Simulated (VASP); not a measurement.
**InSb (zincblende type): single point with PBE**

InSb (zincblende type):

```
In Sb
1.0
     0.00000    3.31833    3.31833
     3.31833    0.00000    3.31833
     3.31833    3.31833    0.00000
In Sb
1 1
Cartesian
  0.0000 0.0000 0.0000
  1.6592 1.6592 1.6592
```

```yaml
Program: VASP 6.6.1
Task: single point
Functional: PBE
Potentials_or_basis: VASP PAW PBE potentials, release 64 (In_d, Sb)
Cutoff: 500 eV
k_mesh: 11 × 11 × 11
Occupations: fermi-dirac, width 0.1 eV
Spin: no spin polarisation
```

```json
{
  "Pressure": "0.0 GPa",
  "Band gap on the k mesh": "zero (filled and empty bands touch)"
}
```

Levels at points of the mesh, in eV from the Fermi level:
```tsv
k point	band 6	band 7	band 8	band 9	band 10	band 11	band 12	band 13
(0.00, 0.00, 0.00)	-10.47	-0.78	-0.19	-0.19	-0.19	2.78	2.78	2.78
```

Run time: 43 s on 1 thread of Intel Xeon 8481C (shared host), peak memory 0.24 GiB.

Caveat: semilocal functionals underestimate gaps, and a narrow one can read as zero; spin-orbit coupling is left out, which moves the levels of the heavy elements.
